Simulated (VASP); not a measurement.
# Ta (Fd-3m) in VASP: further runs

Ta is run at these levels: LDA; tasks: single point.

Program: VASP 6.6.1. These are calculated values, not measurements. Logs are shortened: lines on timing, memory, paths and dates and some standing lists are left out, and cuts for length are marked.

## 1. The cell of the first run

The structure is cubic, space group Fd-3m (No. 227). The conventional cell has a = 4.621 Å, b = 4.621 Å, c = 4.621 Å, α = 90.00°, β = 90.00°, γ = 90.00°. Ta (site symmetry -43m) has 4 Ta at 2.00 Å within 2.7 Å.

This isn't the form of Ta at room conditions, which is bcc.

## 2. Single point, LDA

The input, INCAR:

```
PREC = Accurate ; ENCUT = 500
EDIFF = 1E-6 ; ISMEAR = -1
SIGMA = 0.08 ; LREAL = False
LASPH = True ; NELM = 120
ALGO = Normal ; ISIF = 2
LWAVE = False ; LCHARG = False
GGA = CA ; NBANDS = 18
GGA_COMPAT = False
```

The input, KPOINTS:

```
Automatic mesh
0
Gamma
  14 14 14
```

The input, POSCAR:

```
Ta
1.0
    0.0000000000      2.3107473511      2.3107473511
    2.3107473511      0.0000000000      2.3107473511
    2.3107473511      2.3107473511      0.0000000000
Ta
2
Direct
   -0.1250000000     -0.1250000000     -0.1250000000
    0.1250000000      0.1250000000      0.1250000000
```

Potentials or basis: VASP PAW LDA potentials, release 64 (Ta_pv).

Run with:

```console
> cat potpaw_LDA.64/Ta_pv/POTCAR > POTCAR
> mpirun -np 1 vasp_std > vasp.out
```

OUTCAR:

```text
PREC = Accurate
   ENCUT = 500
   EDIFF = 1E-6
   ISMEAR = -1
   LREAL = False
   LASPH = True
   NELM = 120
   ISIF = 2
   GGA = CA

 ion  position               nearest neighbor table
   1  0.875  0.875  0.875-   2 2.00   2 2.00   2 2.00   2 2.00
   2  0.125  0.125  0.125-   1 2.00   1 2.00   1 2.00   1 2.00

  LATTYP: Found a face centered cubic cell.
 ALAT       =     4.6214947022

  Lattice vectors:

 A1 = (   0.0000000000,   2.3107473511,   2.3107473511)
 A2 = (   2.3107473511,   0.0000000000,   2.3107473511)
 A3 = (   2.3107473511,   2.3107473511,   0.0000000000)

Analysis of symmetry for initial positions (statically):
=====================================================================
 Subroutine PRICEL returns:
 Original cell was already a primitive cell.

 Routine SETGRP: Setting up the symmetry group for a
 face centered cubic supercell.

 Subroutine GETGRP returns: Found 48 space group operations
 (whereof 12 operations were pure point group operations)
 out of a pool of 48 trial point group operations.

The static configuration has the point symmetry D_3d.
 The point group associated with its full space group is O_h .

Analysis of symmetry for dynamics (positions and initial velocities):
=====================================================================
 Subroutine PRICEL returns:
 Original cell was already a primitive cell.

 Routine SETGRP: Setting up the symmetry group for a
 face centered cubic supercell.

 Subroutine GETGRP returns: Found 48 space group operations
 (whereof 12 operations were pure point group operations)
 out of a pool of 48 trial point group operations.

The dynamic configuration has the point symmetry D_3d.
 The point group associated with its full space group is O_h .

 Subroutine INISYM returns: Found 48 space group operations
 (whereof 12 operations are pure point group operations),
 and found     1 'primitive' translations

----------------------------------------------------------------------------------------

                                     Primitive cell

  volume of cell :      24.6767

  direct lattice vectors                    reciprocal lattice vectors
     0.000000000  2.310747351  2.310747351    -0.216380211  0.216380211  0.216380211
     2.310747351  0.000000000  2.310747351     0.216380211 -0.216380211  0.216380211
     2.310747351  2.310747351  0.000000000     0.216380211  0.216380211 -0.216380211

  length of vectors
     3.267890243  3.267890243  3.267890243     0.374781520  0.374781520  0.374781520

  position of ions in fractional coordinates (direct lattice)
     0.875000000  0.875000000  0.875000000
     0.125000000  0.125000000  0.125000000

  ion indices of the primitive-cell ions
   primitive index   ion index
                 1           1
                 2           2

----------------------------------------------------------------------------------------

 KPOINTS: Automatic mesh

Automatic generation of k-mesh.
 Grid dimensions read from file:
 generate k-points for:   14   14   14

 Generating k-lattice:

  Cartesian coordinates                     Fractional coordinates (reciprocal lattice)
    -0.015455729  0.015455729  0.015455729     0.071428571  0.000000000  0.000000000
     0.015455729 -0.015455729  0.015455729     0.000000000  0.071428571  0.000000000
     0.015455729  0.015455729 -0.015455729     0.000000000  0.000000000  0.071428571

  Length of vectors
     0.026770109  0.026770109  0.026770109

  Shift w.r.t. Gamma in fractional coordinates (k-lattice)
     0.000000000  0.000000000  0.000000000

 Subroutine IBZKPT returns following result:
 ===========================================

 Found    104 irreducible k-points:

 Following reciprocal coordinates:
            Coordinates               Weight
  0.000000  0.000000  0.000000      1.000000
  0.071429  0.000000  0.000000      8.000000
  0.142857  0.000000  0.000000      8.000000
  0.214286  0.000000  0.000000      8.000000
  0.285714  0.000000  0.000000      8.000000
  0.357143  0.000000  0.000000      8.000000
[... 16 lines left out ...]
  0.214286  0.142857  0.000000     24.000000
  0.285714  0.142857  0.000000     24.000000
 [... further k-points ...]
   k-points           NKPTS =    104   k-points in BZ     NKDIM =    104   number of bands    NBANDS=     18
   number of dos      NEDOS =    301   number of ions     NIONS =      2
   total plane-waves  NPLWV =  13824
   dimension x,y,z NGX =    24 NGY =   24 NGZ =   24
   dimension x,y,z NGXF=    48 NGYF=   48 NGZF=   48
   ions per type =               2
   NGX,Y,Z   is equivalent  to a cutoff of  12.21, 12.21, 12.21 a.u.
   NGXF,Y,Z  is equivalent  to a cutoff of  24.42, 24.42, 24.42 a.u.
 SYSTEM =  unknown system
   PREC   = accura    normal or accurate (medium, high low for compatibility)
   ISTART =      0    job   : 0-new  1-cont  2-samecut
   ICHARG =      2    charge: 1-file 2-atom 10-const
   ISPIN  =      1    spin polarized calculation?
   LNONCOLLINEAR =      F non collinear calculations
   LSORBIT =      F    spin-orbit coupling
   LASPH  =      T    aspherical Exc in radial PAW
   ENCUT  =  500.0 eV  36.75 Ry    6.06 a.u.   5.96  5.96  5.96*2*pi/ulx,y,z
   NELM   =    120;   NELMIN=  2; NELMDL= -5     # of ELM steps
   EDIFF  = 0.1E-05   stopping-criterion for ELM
   LREAL  =      F    real-space projection
[... 7 lines left out ...]
   TEBEG  =    0.0;   TEEND  =   0.0 temperature during run
   PSTRESS=    0.0 pullay stress
   NELECT =      22.0000    total number of electrons
   NUPDOWN=      -1.0000    fix difference up-down
   EMIN   =  10.00;   EMAX   =-10.00  energy-range for DOS
   EFERMI =   0.00;   METHOD = LEGACY
   ISMEAR =    -1;   SIGMA  =   0.08  broadening in eV -4-tet -1-fermi 0-gaus
   EFERMI_NEDOS =   21; number of points for ismear=-14 and -15
   IALGO  =     38    algorithm
   IMIX   =      4    mixing-type and parameters
     AMIX     =   0.40;   BMIX     =  1.00
     AMIX_MAG =   1.60;   BMIX_MAG =  1.00
  volume/ion in A,a.u.               =      12.34        83.26
  Fermi-wavevector in a.u.,A,eV,Ry     =   1.575626  2.977502 33.777806  2.482599
  Thomas-Fermi vector in A             =   2.676582
   LORBIT       =      0    0 simple, 1 ext, 2 COOP (PROOUT), +10 PAW based schemes
   GGA     = CA    functional components
   LHFCALC =     F    Hartree Fock is set to
   AEXX    =    0.0000 exact exchange contribution
   IVDW    =     0    specifies the selected vdW correction
   LEPSILON=     F    determine dielectric tensor
   LRPA    =     F    only Hartree local field effects (RPA)
 non-spin polarized calculation
  energy-cutoff  :      500.00
  volume of cell :       24.68
 maximum number of plane-waves:       637
   NGX = 11   NGY = 11   NGZ = 11

 number of electron      22.0000006 magnetization

 Free energy of the ion-electron system (eV)
  ---------------------------------------------------
  ext. energy  EPLUGINS =         0.00000000
  ---------------------------------------------------
  free energy    TOTEN  =        -6.91248744 eV

  energy without entropy =       -6.88920339  energy(sigma->0) =       -6.90084541

 E-fermi :   9.3602     XC(G=0): -14.4121

 val. band max:        9.3290899461   @ k =  -0.2857   0.2857   0.0000
 cond. band min:       9.3643371954   @ k =   0.1429   0.0714   0.0000
 fundamental gap:      0.0352472493
 Fermi energy:         9.3602209841

 k-point     1 :       0.0000    0.0000    0.0000
  band No.  band energies     occupation
      1     -28.0073      2.00000
      2     -28.0073      2.00000
      3     -28.0073      2.00000
      4     -23.0981      2.00000
      5     -23.0981      2.00000
      6     -23.0981      2.00000
[... 10 lines left out ...]
     17      22.2879      0.00000
     18      22.2896      0.00000

 k-point     2 :       0.0714    0.0000    0.0000
  band No.  band energies     occupation
      1     -28.0468      2.00000
      2     -28.0468      2.00000
      3     -28.0129      2.00000
      4     -23.0676      2.00000
      5     -23.0403      2.00000
      6     -23.0403      2.00000
[... 10 lines left out ...]
     17      22.2152      0.00000
     18      22.2153      0.00000

 k-point     3 :       0.1429    0.0000    0.0000
  band No.  band energies     occupation
      1     -28.1529      2.00000
      2     -28.1529      2.00000
      3     -28.0325      2.00000
      4     -22.9735      2.00000
      5     -22.8829      2.00000
      6     -22.8829      2.00000
[... 10 lines left out ...]
     17      22.0121      0.00000
     18      22.0121      0.00000

 k-point     4 :       0.2143    0.0000    0.0000
  band No.  band energies     occupation
      1     -28.2962      2.00000
      2     -28.2962      2.00000
      3     -28.0711      2.00000
      4     -22.8154      2.00000
      5     -22.6658      2.00000
      6     -22.6658      2.00000
[... 10 lines left out ...]
     17      21.7043      0.00000
     18      22.5963      0.00000

 k-point     5 :       0.2857    0.0000    0.0000
  band No.  band energies     occupation
      1     -28.4435      2.00000
      2     -28.4435      2.00000
      3     -28.1260      2.00000
      4     -22.6105      2.00000
      5     -22.4368      2.00000
      6     -22.4368      2.00000
[... 10 lines left out ...]
     17      21.2871      0.00000
     18      22.9159      0.00000

 k-point     6 :       0.3571    0.0000    0.0000
  band No.  band energies     occupation
      1     -28.5674      2.00000
      2     -28.5674      2.00000
      3     -28.1850      2.00000
      4     -22.4002      2.00000
      5     -22.2398      2.00000
      6     -22.2398      2.00000
[... 307 lines left out ...]
 k-point    21 :      -0.0714    0.0714    0.0000
  band No.  band energies     occupation
      1     -28.1883      2.00000
      2     -28.0736      2.00000
      3     -27.9735      2.00000
      4     -23.0789      2.00000
      5     -22.9978      2.00000
      6     -22.8423      2.00000
[... 10 lines left out ...]
     17      21.6393      0.00000
     18      22.5089      0.00000

 k-point    22 :       0.1429    0.1429    0.0000
  band No.  band energies     occupation
      1     -28.3336      2.00000
      2     -28.3336      2.00000
      3     -27.7174      2.00000
      4     -23.3742      2.00000
      5     -22.6188      2.00000
      6     -22.6188      2.00000
[... 10 lines left out ...]
     17      21.4134      0.00000
     18      22.7820      0.00000

 k-point    23 :       0.2143    0.1429    0.0000
  band No.  band energies     occupation
      1     -28.4918      2.00000
      2     -28.4824      2.00000
      3     -27.5969      2.00000
      4     -23.4561      2.00000
      5     -22.3889      2.00000
      6     -22.3795      2.00000
[... 10 lines left out ...]
     17      21.8142      0.00000
     18      22.8511      0.00000

 k-point    24 :       0.2857    0.1429    0.0000
  band No.  band energies     occupation
      1     -28.6816      2.00000
      2     -28.6272      2.00000
      3     -27.5100      2.00000
      4     -23.4470      2.00000
      5     -22.1569      2.00000
      6     -22.1013      2.00000
[... 10 lines left out ...]
     17      22.2280      0.00000
     18      22.8989      0.00000

 [... further k-points ...]

------------------------ aborting loop because EDIFF is reached ----------------------------------------

  FORCE on cell =-STRESS in cart. coord.  units (eV):
  Direction    XX          YY          ZZ          XY          YZ          ZX
  --------------------------------------------------------------------------------------
  -------------------------------------------------------------------------------------
  Total       45.4657022     45.4657022     45.4657022      0.0000000     -0.0000000      0.0000000
  in kB     2951.9370946   2951.9370946   2951.9370946      0.0000000     -0.0000000      0.0000000
  external PRESSURE =    2951.9370946 kB  Pullay stress =       0.0000000 kB

 VOLUME and BASIS-vectors are now :
 -----------------------------------------------------------------------------
  energy-cutoff  :      500.00
  volume of cell :       24.68
      direct lattice vectors                 reciprocal lattice vectors
     0.000000000  2.310747351  2.310747351    -0.216380211  0.216380211  0.216380211
     2.310747351  0.000000000  2.310747351     0.216380211 -0.216380211  0.216380211
     2.310747351  2.310747351  0.000000000     0.216380211  0.216380211 -0.216380211

 POSITION                                       TOTAL-FORCE (eV/Angst)
 -----------------------------------------------------------------------------------
      4.04381      4.04381      4.04381        -0.000000      0.000000      0.000000
      0.57769      0.57769      0.57769         0.000000     -0.000000     -0.000000
 -----------------------------------------------------------------------------------
    total drift:                                0.000000      0.000000      0.000000

  FREE ENERGIE OF THE ION-ELECTRON SYSTEM (eV)
  ---------------------------------------------------
  free  energy   TOTEN  =        -6.9124874419 eV

  energy  without entropy=       -6.8892033853  energy(sigma->0) =       -6.90084541
```

Wall time 18 s (1 thread of Intel Xeon (Emerald Rapids), shared host); peak memory 0.15 GiB.

What came out:

- Free energy: -6.9125 eV
- Pressure: 295.2 GPa
- Band gap on the k mesh: zero (bands 11 and 12 overlap by 4.62 eV)

Caveat: atoms lie so close that the PAW spheres overlap strongly, which falsifies energies and pressures; the cell stands under pressure; spin-orbit coupling is left out, which moves the levels of the heavy elements.

## 3. Single point, LDA

This run uses another cell than the first one, of 12.38 Å³/atom.

The input, INCAR:

```
SYSTEM = Ta
PREC     = Accurate       ! precision mode
ENCUT    = 500            ! plane-wave cutoff, eV
EDIFF    = 1E-6           ! SCF threshold, eV
ISMEAR   = -1             ! smearing method
SIGMA    = 0.08           ! smearing width, eV
LREAL    = .False.        ! projectors in reciprocal space
LASPH    = .True.         ! aspherical terms in the spheres
NELM     = 120            ! most SCF steps
ALGO     = Normal         ! electronic algorithm
ISIF     = 2              ! what is computed and relaxed
LWAVE    = .False.        ! write WAVECAR
LCHARG   = .False.        ! write CHGCAR
NBANDS   = 18             ! bands
GGA_COMPAT= .False.
```

The input, KPOINTS:

```
regular mesh
0
Gamma
  14 14 14
  0 0 0
```

The input, POSCAR:

```
Ta
1.0
    0.0000000000      2.3132868426      2.3132868426
    2.3132868426      0.0000000000      2.3132868426
    2.3132868426      2.3132868426      0.0000000000
Ta
2
Direct
   -0.1250000000     -0.1250000000     -0.1250000000
    0.1250000000      0.1250000000      0.1250000000
```

Potentials or basis: VASP PAW LDA potentials, release 64 (Ta_pv).

Run with:

```console
> cat potpaw_LDA.64/Ta_pv/POTCAR > POTCAR
> mpirun -np 1 vasp_std > vasp.out
```

It took 18 s on 1 thread of Intel Xeon 8481C, shared host; peak memory 0.15 GiB.

It converged, with:

* Free energy: -7.0617 eV
* Pressure: 291.7 GPa
* Band gap on the k mesh: zero (bands 11 and 12 overlap by 4.60 eV)

Levels at points of the mesh, in eV from the Fermi level:
| k point | band 7 | band 8 | band 9 | band 10 | band 11 | band 12 | band 13 | band 14 | band 15 | band 16 |
| --- | --- | --- | --- | --- | --- | --- | --- | --- | --- | --- |
| (0.00, 0.00, 0.00) | -8.56 | -5.49 | -5.49 | -1.03 | -1.03 | -1.03 | 4.81 | 4.81 | 4.81 | 12.02 |
| (0.50, 0.00, 0.00) | -5.43 | -4.69 | -4.69 | -3.53 | -2.72 | -2.72 | 3.13 | 7.78 | 7.78 | 8.72 |
| (0.50, 0.50, 0.00) | -7.29 | -7.29 | -2.64 | -2.64 | 1.00 | 1.00 | 3.39 | 3.39 | 9.86 | 9.86 |

Caveat: atoms lie so close that the PAW spheres overlap strongly, which falsifies energies and pressures; the cell stands under pressure; spin-orbit coupling is left out, which moves the levels of the heavy elements.

The gap in the log of VASP goes by the Fermi energy; the results here count the filled bands.